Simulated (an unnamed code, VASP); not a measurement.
**Two plane-wave programs on PbSe**

File INCAR:

```
ALGO     = Normal         # electronic algorithm
EDIFF    = 1E-6           # SCF threshold, eV
ENCUT    = 520            # plane-wave cutoff, eV
GGA      = PS             # functional
ISIF     = 2              # what is computed and relaxed
ISMEAR   = 0              # smearing method
LASPH    = True           # aspherical terms in the spheres
LCHARG   = True           # write CHGCAR
LELF     = True           # ELF
LREAL    = False          # projectors in reciprocal space
LVHAR    = True         
LWAVE    = False          # write WAVECAR
NBANDS   = 17             # bands
NELM     = 60             # most SCF steps
PREC     = Accurate       # precision mode
SIGMA    = 0.05           # smearing width, eV
```

File KPOINTS:

```
k-points
0
Gamma
  10 10 10
```

The input POSCAR:

```
PbSe
1.0
    0.0000000000      3.0309917960      3.0309917960
    3.0309917960      0.0000000000      3.0309917960
    3.0309917960      3.0309917960      0.0000000000
Pb Se
1 1
Direct
    0.5000000000      0.5000000000      0.5000000000
    0.0000000000      0.0000000000      0.0000000000
```

Input for the unnamed code:

```yaml
crystal:
  lattice:
    - [0.0, 3.030991796, 3.030991796]
    - [3.030991796, 0.0, 3.030991796]
    - [3.030991796, 3.030991796, 0.0]
  atoms:
    - { symbol: Pb, position: [0.5, 0.5, 0.5] }
    - { symbol: Se, position: [0.0, 0.0, 0.0] }
basis:
  ecutwfc: 420
  ecutrho_ratio: 4
kpoints:
  mp_grid: { grid: [10, 10, 10] }
hamiltonian:
  xc: pbesol
scf:
  occupations: { method: gaussian, width: 0.05 }
output:
  forces: true
  stress: true
  eigenvalues: true
```

Alike in both runs: task single point; functional PBEsol; k mesh 10 × 10 × 10; occupations gaussian, width 0.05 eV; no spin polarisation.

```csv
,VASP,unnamed code
version,VASP 6.6.1,unnamed code
potentials or method,"VASP PAW PBE potentials, release 64 (Pb_d, Se)","scalar-relativistic, plane waves, PAW"
plane-wave cutoff (eV),520,420
valence electrons in the cell,20,30
```

```tsv
	VASP	unnamed code	unnamed code less VASP
gap on the k mesh at the Fermi level (eV)	0.10	0.10	-0.004
least direct gap on the mesh (eV)	0.10	0.10	-0.004
pressure (GPa)	1.1	1.1	0.00
```

VASP's potentials were made for PBE, not for PBEsol. VASP's potentials hold 20 valence electrons a cell and the unnamed code's 30, so a difference there can come from the potentials and not from the codes.

Neither program's run includes spin-orbit coupling.
